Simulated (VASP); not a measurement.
A run of VASP 6.6.1 is set up as follows.

File INCAR:

```
SYSTEM = Ti
PREC     = Accurate       ! precision mode
ENCUT    = 520            ! plane-wave cutoff, eV
EDIFF    = 1E-6           ! SCF threshold, eV
ISMEAR   = -1             ! smearing method
SIGMA    = 0.05           ! smearing width, eV
LREAL    = .False.        ! projectors in reciprocal space
LASPH    = .True.         ! aspherical terms in the spheres
NELM     = 60             ! most SCF steps
ALGO     = Normal         ! electronic algorithm
ISIF     = 2              ! what is computed and relaxed
LWAVE    = .False.        ! write WAVECAR
LCHARG   = .False.        ! write CHGCAR
GGA      = PE             ! functional
NBANDS   = 19             ! bands
```

The input KPOINTS:

```
Automatic mesh
0
Gamma
  11 11 11
  0 0 0
```

File POSCAR:

```
Ti
1.0
    0.0000000000      2.8676492741      2.8676492741
    2.8676492741      0.0000000000      2.8676492741
    2.8676492741      2.8676492741      0.0000000000
Ti
2
Direct
    0.0000000000      0.0000000000      0.0000000000
    0.2500000000      0.2500000000      0.2500000000
```

Potentials or basis: VASP PAW PBE potentials, release 64 (Ti_sv).

Command:

```sh
$ cat potpaw_PBE.64/Ti_sv/POTCAR > POTCAR
$ mpirun -np 1 vasp_std > vasp.out
```

Q: Estimate the pressure.

A: -1.0 GPa.

Q: Estimate the band gap on the k mesh.

A: Zero (band 12 reaches 5.15 eV, above the bottom of band 13 at 4.97 eV).

The PBE single point behind this (2 atoms in its input) took 37 s on one MPI rank of Intel Xeon Platinum 8488C (Sapphire Rapids). The host was shared with other jobs, which can slow a run.
